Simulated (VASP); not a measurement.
Set up this calculation in VASP 6.6.1, as the native input.

```
Task                   : single point
Functional             : PBE
Potentials or basis    : VASP PAW PBE potentials, release 64 (Rb_sv, Br)
Cutoff                 : 500 eV
k mesh                 : 8 × 8 × 8
Occupations            : gaussian, width 0.05 eV
Spin                   : no spin polarisation
Dipole correction      : no
Further INCAR settings : ALGO = Normal; EDIFF = 1e-06; NBANDS = 15
```

The structure of RbBr lies in POSCAR:

```
RbBr
1.0
    0.0000000000      3.4452373310      3.4452373310
    3.4452373310      0.0000000000      3.4452373310
    3.4452373310      3.4452373310      0.0000000000
Rb Br
1 1
Direct
    0.5000000000      0.5000000000      0.5000000000
    0.0000000000      0.0000000000      0.0000000000
```

The input as run:

INCAR

```
PREC = Accurate ; ENCUT = 500
EDIFF = 1E-6 ; ISMEAR = 0
SIGMA = 0.05 ; LREAL = False
LASPH = True ; NELM = 120
ALGO = Normal ; ISIF = 2
LWAVE = False ; LCHARG = False
GGA = PE ; NBANDS = 15
GGA_COMPAT = False
```

KPOINTS

```
Automatic mesh
0
Gamma
  8 8 8
```

Potentials or basis: VASP PAW PBE potentials, release 64 (Rb_sv, Br).

Launch:

```bash
$ cat potpaw_PBE.64/Rb_sv/POTCAR potpaw_PBE.64/Br/POTCAR > POTCAR
$ mpirun -np 1 vasp_std > vasp.out
```

Results of the run:

* Pressure: 0.8 GPa
* Band gap on the k mesh: 4.32 eV

It took 59 s on 1 thread of Intel Xeon 8259CL (shared host), peak memory 0.21 GiB.
